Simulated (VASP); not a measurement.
B3N:

```
B N
1.0
     2.65000    0.00000    0.00000
    -1.32500    2.29497    0.00000
     0.00000    0.00000    5.80000
B N
3 1
Direct
  0.00000 0.00000 0.00000
  0.33333 0.66667 0.50000
  0.66667 0.33333 0.50000
  0.33333 0.66667 0.00000
```

```yaml
Program: VASP 6.6.1
Task: relaxation of cell and atoms
Functional: PBE
Potentials_or_basis: VASP PAW PBE potentials, release 64 (B, N)
Cutoff: 600 eV
k_mesh: 8 × 8 × 4
Occupations: gaussian, width 0.2 eV
Spin: no spin polarisation
```

At the start: pressure 12.8 GPa; volume 8.82 Å³/atom.

**Question.** Where does the relaxation end?

**Answer.** Over 9 steps the energy falls by 61.5 meV/atom and the volume is 11.29 Å³/atom (+28.0 %); space group P-6m2 (No. 187, to 0.1 Å) before and after.

The path:
```csv
step,energy change (eV),largest force (eV/Å),pressure (GPa),volume (Å³)
1,0.0000,0.0000,12.83,35.27
2,-0.0320,0.0000,-7.20,39.00
3,-0.0792,0.0000,0.70,37.31
4,-0.1212,0.0000,0.60,38.14
5,-0.2003,0.0000,0.90,40.60
6,-0.2389,0.0000,2.45,45.40
7,-0.2419,0.0000,2.09,44.38
8,-0.1938,0.0000,-6.80,47.95
9,-0.2460,0.0000,-0.07,45.15
```

Final structure:
```cif
data_structure
_symmetry_space_group_name_H-M 'P 1'
_symmetry_Int_Tables_number 1
_cell_length_a 2.6892
_cell_length_b 2.6892
_cell_length_c 7.2089
_cell_angle_alpha 90.000
_cell_angle_beta 90.000
_cell_angle_gamma 120.000
_cell_volume 45.15
loop_
_atom_site_label
_atom_site_type_symbol
_atom_site_fract_x
_atom_site_fract_y
_atom_site_fract_z
_atom_site_occupancy
B1 B 0.00000 0.00000 0.00000 1
B2 B 0.33333 0.66667 0.50000 1
B3 B 0.66667 0.33333 0.50000 1
N1 N 0.33333 0.66667 0.00000 1
```

Caveat: the volume moved by over 15 % at a fixed basis, so the end points are rough; this functional lacks dispersion, which binds layers or chains, so the pressure and a relaxed spacing across them are unreliable.

The PBE cell relaxation behind this (4 atoms in its input) took 77 s of wall time on one MPI rank of Intel Xeon 8481C. The command was `mpirun -np 1 vasp_std > vasp.out`. The host was shared, so the time is rough.
